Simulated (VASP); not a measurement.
# Mg5Te3 (R3m) in VASP: a series of runs

The runs below take Mg5Te3 through single point, relaxation of shape and atoms at fixed volume, with PBE.

Program: VASP 6.6.1. These are calculated values, not measurements. Logs are shortened: lines on timing, memory, paths and dates and some standing lists are left out, and cuts for length are marked.

## Step 1: The cell of the first run

It takes space group R3m (No. 160, trigonal). Conventional cell: a = 8.537 Å, b = 8.537 Å, c = 11.741 Å, α = 90.00°, β = 90.00°, γ = 120.00°. Mg (site symmetry m) has 3 Te at 2.82 to 2.87 Å and 3 Mg at 2.93 to 3.37 Å within 3.7 Å. Within 4.0 Å of Mg (site symmetry 3m) lie 3 Te at 2.91 Å and 7 Mg at 2.93 to 3.91 Å. Mg (site symmetry 3m) has 10 Mg at 3.25 to 4.60 Å and 9 Te at 3.57 to 4.43 Å within 4.6 Å. Within 3.7 Å of Te (site symmetry m) lie 5 Mg at 2.82 to 3.57 Å.

The cell was generated, and may not be a known phase.

## Step 2: Single point, PBE

The input, INCAR:

```
SYSTEM = Mg5Te3
PREC = Accurate
ENCUT = 600
EDIFF = 1E-6
ISMEAR = 0
SIGMA = 0.1
LREAL = .FALSE.
LASPH = .TRUE.
NELM = 120
ALGO = Normal
ISIF = 2
LWAVE = .FALSE.
LCHARG = .FALSE.
GGA = PE
NBANDS = 24
GGA_COMPAT = .FALSE.
```

The input, KPOINTS:

```
Automatic mesh
0
G
  3 3 3
  0 0 0
```

The input, POSCAR:

```
Mg5Te3
1.0
    4.2686960051      2.4645327877      3.9137707889
   -4.2686960051      2.4645327877      3.9137707889
    0.0000000000     -4.9290655753      3.9137707889
Mg Te
5 3
Direct
    0.7150219421      0.1981916921      0.7150219421
    0.7150219421      0.7150219421      0.1981916921
    0.1981916921      0.7150219421      0.7150219421
    0.7310618973      0.7310618973      0.7310618973
    0.0639622402      0.0639622402      0.0639622402
    0.4518197038      0.9944003286      0.4518197038
    0.4518197038      0.4518197038      0.9944003286
    0.9944003286      0.4518197038      0.4518197038
```

Potentials or basis: VASP PAW PBE potentials, release 64 (Mg, Te).

Run with:

```sh
> cat potpaw_PBE.64/Mg/POTCAR potpaw_PBE.64/Te/POTCAR > POTCAR
> mpirun -np 1 vasp_std > vasp.out
```

OUTCAR:

```text
SYSTEM = Mg5Te3
   PREC = Accurate
   ENCUT = 600
   EDIFF = 1E-6
   ISMEAR = 0
   LREAL = .FALSE.
   LASPH = .TRUE.
   NELM = 120
   ISIF = 2
   GGA = PE

 ion  position               nearest neighbor table
   1  0.715  0.198  0.715-   7 2.82   8 2.82   6 2.87   4 2.93   5 3.25   4 3.37
   2  0.715  0.715  0.198-   6 2.82   8 2.82   7 2.87   4 2.93   5 3.25   4 3.37
   3  0.198  0.715  0.715-   7 2.82   6 2.82   8 2.87   4 2.93   5 3.25   4 3.37
   4  0.731  0.731  0.731-   6 2.91   8 2.91   7 2.91   3 2.93   1 2.93   2 2.93   2 3.37   1 3.37
                             3 3.37
   5  0.064  0.064  0.064-   1 3.25   3 3.25   2 3.25   6 3.57   8 3.57   7 3.57
   6  0.452  0.994  0.452-   2 2.82   3 2.82   1 2.87   4 2.91   5 3.57
   7  0.452  0.452  0.994-   1 2.82   3 2.82   2 2.87   4 2.91   5 3.57
   8  0.994  0.452  0.452-   2 2.82   1 2.82   3 2.87   4 2.91   5 3.57

  LATTYP: Found a trigonal (rhomboedric) cell.
 ALAT       =     6.2939088994
 COS(alpha) =     0.0800175428

  Lattice vectors:

 A1 = (   4.2686960051,   2.4645327877,   3.9137707889)
 A2 = (  -4.2686960051,   2.4645327877,   3.9137707889)
 A3 = (   0.0000000000,  -4.9290655753,   3.9137707889)

Analysis of symmetry for initial positions (statically):
=====================================================================
 Subroutine PRICEL returns:
 Original cell was already a primitive cell.

 Routine SETGRP: Setting up the symmetry group for a
 trigonal (rhombohedral) supercell.

 Subroutine GETGRP returns: Found  6 space group operations
 (whereof  6 operations were pure point group operations)
 out of a pool of 12 trial point group operations.

The static configuration has the point symmetry C_3v.

Analysis of symmetry for dynamics (positions and initial velocities):
=====================================================================
 Subroutine PRICEL returns:
 Original cell was already a primitive cell.

 Routine SETGRP: Setting up the symmetry group for a
 trigonal (rhombohedral) supercell.

 Subroutine GETGRP returns: Found  6 space group operations
 (whereof  6 operations were pure point group operations)
 out of a pool of 12 trial point group operations.

The dynamic configuration has the point symmetry C_3v.

 Subroutine INISYM returns: Found  6 space group operations
 (whereof  6 operations are pure point group operations),
 and found     1 'primitive' translations

[... 93 lines left out ...]
   ISIF   =      2    stress and relaxation
   ISYM   =      2    0-nonsym 1-usesym 2-fastsym
   POTIM  = 0.5000    time-step for ionic-motion
   TEBEG  =    0.0;   TEEND  =   0.0 temperature during run
   PSTRESS=    0.0 pullay stress
   NELECT =      28.0000    total number of electrons
   NUPDOWN=      -1.0000    fix difference up-down
   EMIN   =  10.00;   EMAX   =-10.00  energy-range for DOS
   EFERMI =   0.00;   METHOD = LEGACY
   ISMEAR =     0;   SIGMA  =   0.10  broadening in eV -4-tet -1-fermi 0-gaus
   EFERMI_NEDOS =   21; number of points for ismear=-14 and -15
   IALGO  =     38    algorithm
   IMIX   =      4    mixing-type and parameters
     AMIX     =   0.40;   BMIX     =  1.00
     AMIX_MAG =   1.60;   BMIX_MAG =  1.00
  volume/ion in A,a.u.               =      30.88       208.39
  Fermi-wavevector in a.u.,A,eV,Ry     =   0.792262  1.497158  8.540087  0.627679
  Thomas-Fermi vector in A             =   1.897965
   LORBIT       =      0    0 simple, 1 ext, 2 COOP (PROOUT), +10 PAW based schemes
   GGA     = PE    functional components
   LHFCALC =     F    Hartree Fock is set to
   AEXX    =    0.0000 exact exchange contribution
   IVDW    =     0    specifies the selected vdW correction
   LEPSILON=     F    determine dielectric tensor
   LRPA    =     F    only Hartree local field effects (RPA)
 non-spin polarized calculation
 Gauss-broadening in eV      SIGMA  =   0.10
  energy-cutoff  :      600.00
  volume of cell :      247.05
 maximum number of plane-waves:      8267
 NGX is ok and might be reduce to    50

 number of electron      28.0000000 magnetization

 Free energy of the ion-electron system (eV)
  ---------------------------------------------------
  ext. energy  EPLUGINS =         0.00000000
  ---------------------------------------------------
  free energy    TOTEN  =       -19.56721332 eV

  energy without entropy =      -19.54653558  energy(sigma->0) =      -19.55687445

 E-fermi :   3.7071     XC(G=0):  -8.1258

 val. band max:        3.6295520340   @ k =  -0.3333   0.3333   0.3333
 cond. band min:       3.7584344432   @ k =   0.3333   0.3333   0.0000
 fundamental gap:      0.1288824092
 Fermi energy:         3.7071468911

 k-point     1 :       0.0000    0.0000    0.0000
  band No.  band energies     occupation
      1      -8.4011      2.00000
      2      -7.5880      2.00000
      3      -7.5880      2.00000
      4      -1.4818      2.00000
      5      -0.9853      2.00000
      6      -0.9853      2.00000
[... 151 lines left out ...]
     23       7.4845      0.00000
     24       7.6739      0.00000

------------------------ aborting loop because EDIFF is reached ----------------------------------------

  FORCE on cell =-STRESS in cart. coord.  units (eV):
  Direction    XX          YY          ZZ          XY          YZ          ZX
  --------------------------------------------------------------------------------------
  -------------------------------------------------------------------------------------
  Total        1.6466016      1.6466016      0.3408530      0.0000000      0.0000000      0.0000000
  in kB       10.6788048     10.6788048      2.2105545      0.0000000      0.0000000      0.0000000
  external PRESSURE =       7.8560547 kB  Pullay stress =       0.0000000 kB

 VOLUME and BASIS-vectors are now :
 -----------------------------------------------------------------------------
  energy-cutoff  :      600.00
  volume of cell :      247.05
      direct lattice vectors                 reciprocal lattice vectors
     4.268696005  2.464532788  3.913770789     0.117131789  0.067626070  0.085169355
    -4.268696005  2.464532788  3.913770789    -0.117131789  0.067626070  0.085169355
     0.000000000 -4.929065575  3.913770789     0.000000000 -0.135252140  0.085169355

 POSITION                                       TOTAL-FORCE (eV/Angst)
 -----------------------------------------------------------------------------------
      2.20619     -1.27375      6.37254        -0.001028      0.000594      0.103583
      0.00000      2.54749      6.37254         0.000000     -0.001187      0.103583
     -2.20619     -1.27375      6.37254         0.001028      0.000594      0.103583
      0.00000      0.00000      8.58363         0.000000     -0.000000     -0.410706
      0.00000      0.00000      0.75100         0.000000      0.000000      0.413313
     -2.31611      1.33721      7.42849         0.048509     -0.028007     -0.104452
      0.00000     -2.67442      7.42849         0.000000      0.056014     -0.104452
      2.31611      1.33721      7.42849        -0.048509     -0.028007     -0.104452
 -----------------------------------------------------------------------------------
    total drift:                                0.000000      0.000000     -0.000380

  FREE ENERGIE OF THE ION-ELECTRON SYSTEM (eV)
  ---------------------------------------------------
  free  energy   TOTEN  =       -19.5672133194 eV

  energy  without entropy=      -19.5465355752  energy(sigma->0) =      -19.55687445
```

Run time: 64 s. Hardware: 1 thread of Intel Xeon (Emerald Rapids), shared host; peak memory 0.35 GiB.

What came out:

```yaml
Free_energy: -19.5672 eV
Pressure: 0.8 GPa
Largest_force: 0.413 eV/Å
Band_gap_on_the_k_mesh: zero (bands 14 and 15 overlap by 0.20 eV)
```

Forces in eV/Å, atoms in the order of the input:
```
Mg  -0.001  0.001  0.104
Mg   0.000 -0.001  0.104
Mg   0.001  0.001  0.104
Mg   0.000  0.000 -0.411
Mg   0.000  0.000  0.413
Te   0.049 -0.028 -0.104
Te   0.000  0.056 -0.104
Te  -0.049 -0.028 -0.104
```

Stress tensor (GPa, compression positive):
```
1.07 0.00 0.00
0.00 1.07 0.00
0.00 0.00 0.22
```

Caveat: semilocal functionals underestimate gaps, and a narrow one can read as zero; spin-orbit coupling is left out, which moves the levels of the heavy elements.

[end of part 1 of 2]

The gap in the log of VASP goes by the Fermi energy; the results here count the filled bands.